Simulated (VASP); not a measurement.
A run of VASP 6.6.1:

INCAR

```
PREC     = Accurate       # precision mode
ENCUT    = 520            # plane-wave cutoff, eV
EDIFF    = 1E-6           # SCF threshold, eV
ISMEAR   = -1             # smearing method
SIGMA    = 0.05           # smearing width, eV
LREAL    = Auto         
LASPH    = True           # aspherical terms in the spheres
NELM     = 60             # most SCF steps
ALGO     = Normal         # electronic algorithm
ISIF     = 2              # what is computed and relaxed
LWAVE    = False          # write WAVECAR
LCHARG   = False          # write CHGCAR
GGA      = PS             # functional
NBANDS   = 294            # bands
NELECT   = 512.0        
ISYM     = 0
```

KPOINTS

```
Automatic mesh
0
Gamma
  1 1 1
  0.25 0.25 0.25
```

Contents of POSCAR:

```
Ca32HO32
1.0
    9.5352000000      0.0000000000      0.0000000000
    0.0000000000      9.5352000000      0.0000000000
    0.0000000000      0.0000000000      9.5352000000
O Ca H
32 32 1
Direct
    0.2514130000      0.0036200000      0.0035920000
    0.2500980000      0.0010990000      0.5019610000
    0.2500990000      0.5019900000      0.0010680000
    0.2499270000      0.4958020000      0.4957720000
    0.7514700000      0.0013460000      0.0013190000
    0.7503990000      0.0010000000      0.5004730000
    0.7504000000      0.5004990000      0.0009730000
    0.7498950000      0.4996610000      0.4996340000
    0.0034160000      0.2516080000      0.0035940000
    0.0009000000      0.2502910000      0.5019660000
    0.0011540000      0.7516670000      0.0013170000
    0.0008150000      0.7505930000      0.5004660000
    0.5017830000      0.2502980000      0.0010760000
    0.4956200000      0.2501180000      0.4958050000
    0.5003010000      0.7505990000      0.0009730000
    0.4994690000      0.7500880000      0.4996350000
    0.0034170000      0.0036230000      0.2515810000
    0.0011530000      0.0013450000      0.7516400000
    0.0009010000      0.5019960000      0.2502630000
    0.0008150000      0.5004940000      0.7505640000
    0.5017840000      0.0011050000      0.2502670000
    0.5003000000      0.0010030000      0.7505690000
    0.4956230000      0.4958340000      0.2500890000
    0.4994700000      0.4996640000      0.7500590000
    0.2537400000      0.2539480000      0.2539210000
    0.2504580000      0.2506590000      0.7549160000
    0.2504610000      0.7549440000      0.2506320000
    0.2505210000      0.7506510000      0.7506240000
    0.7547150000      0.2506660000      0.2506380000
    0.7504540000      0.2507160000      0.7506290000
    0.7504540000      0.7506580000      0.2506860000
    0.7503420000      0.7505330000      0.7505040000
    0.0011680000      0.0013680000      0.0013410000
    0.9996880000      0.9998860000      0.5020410000
    0.9996880000      0.5020680000      0.9998570000
    0.0002380000      0.5009590000      0.5009310000
    0.5018700000      0.9998940000      0.9998630000
    0.5007690000      0.0004300000      0.5009340000
    0.5007710000      0.5009660000      0.0004020000
    0.4986780000      0.4988720000      0.4988420000
    0.2522620000      0.2524670000      0.9955650000
    0.2456880000      0.2458760000      0.5197530000
    0.2507250000      0.7532360000      0.9982380000
    0.2504530000      0.7513850000      0.5028300000
    0.7530250000      0.2509230000      0.9982450000
    0.7511830000      0.2506420000      0.5028290000
    0.7506630000      0.7508650000      0.9996830000
    0.7498200000      0.7500120000      0.5014920000
    0.2522640000      0.9955920000      0.2524410000
    0.2507240000      0.9982670000      0.7532080000
    0.2456900000      0.5197780000      0.2458440000
    0.2504540000      0.5028570000      0.7513560000
    0.7530260000      0.9982760000      0.2508960000
    0.7506620000      0.9997130000      0.7508370000
    0.7511860000      0.5028590000      0.2506150000
    0.7498210000      0.5015220000      0.7499850000
    0.9953820000      0.2524650000      0.2524370000
    0.9980660000      0.2509180000      0.7532110000
    0.9980670000      0.7532410000      0.2508910000
    0.9995170000      0.7508590000      0.7508310000
    0.5195200000      0.2459030000      0.2458710000
    0.5026610000      0.2506450000      0.7513620000
    0.5026610000      0.7513900000      0.2506160000
    0.5013250000      0.7500160000      0.7499860000
    0.3129690000      0.3133210000      0.3133010000
```

Potentials or basis: VASP PAW PBE potentials, release 64 (O, Ca_sv, H).

The run is started by

```console
$ cat potpaw_PBE.64/O/POTCAR potpaw_PBE.64/Ca_sv/POTCAR potpaw_PBE.64/H/POTCAR > POTCAR
$ mpirun -np 1 vasp_std > vasp.out
```

Hardware: 1 thread of AMD EPYC 7R13 Processor (Zen 3) (shared host).

How long does it take, and how much memory?

It took 39 min on 1 thread of AMD EPYC 7R13 Processor (Zen 3), on a shared host, peak memory 1.1 GiB. Counts: scf iterations 18, k points 4.
